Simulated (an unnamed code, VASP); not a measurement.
One calculation of Sr2P, two programs

```
Sr P
1.0
    -3.02707    3.02707    6.68311
     3.02707   -3.02707    6.68311
     3.02707    3.02707   -6.68311
Sr P
4 2
Direct
  0.02478 0.52478 0.50000
  0.47522 0.97522 0.50000
  0.72522 0.72522 0.00000
  0.27478 0.27478 0.00000
  0.25000 0.75000 0.50000
  0.50000 0.50000 0.00000
```

Alike in both runs: functional PBE; k mesh 10 × 10 × 10; occupations gaussian, width 0.1 eV; no spin polarisation.

The unnamed code relaxed the structure, and its values are those at the end. VASP's run is a single point on that final structure, the one shown.

|  | VASP | unnamed code |
| --- | --- | --- |
| version | VASP 6.6.1 | unnamed code |
| potentials or method | VASP PAW PBE potentials, release 64 (Sr_sv, P) | scalar-relativistic, plane waves, PAW |
| plane-wave cutoff (eV) | 520 | 420 |
| valence electrons in the cell | 50 | 50 |

The unnamed code gave:

| Property | Result |
| --- | --- |
| gap on the k mesh at the Fermi level (eV) | none |
| pressure (GPa) | 0.0 |
| rms of the force components (eV/Å) | 0.001 |

**Question.** Which values does VASP return?

**Answer.** gap on the k mesh at the Fermi level (eV): none; pressure (GPa): 0.1; rms of the force components (eV/Å): 0.003.

A gap of «none» marks a metal or a gap that the smearing closes.

Run times:

|  | unnamed code | VASP |
| --- | --- | --- |
| wall time | 150 s | not given |
| run on | 1 thread | 1 core |
| processor | Arm Neoverse V1 | AMD EPYC 9R45 (Zen 5) |
| launch command | `dft run input.yaml --threads 1 --pin off --max-ram 2560MiB --backend cpu --events-out ev --progress --plain --runs-dir out` | `mpirun -np 1 vasp_std > vasp.out` |

Each run was timed once on a host shared with other jobs, which can slow it. The unnamed code's time covers its whole relaxation, of 3 steps. The unnamed code was a development build. These times show the scale of the cost.
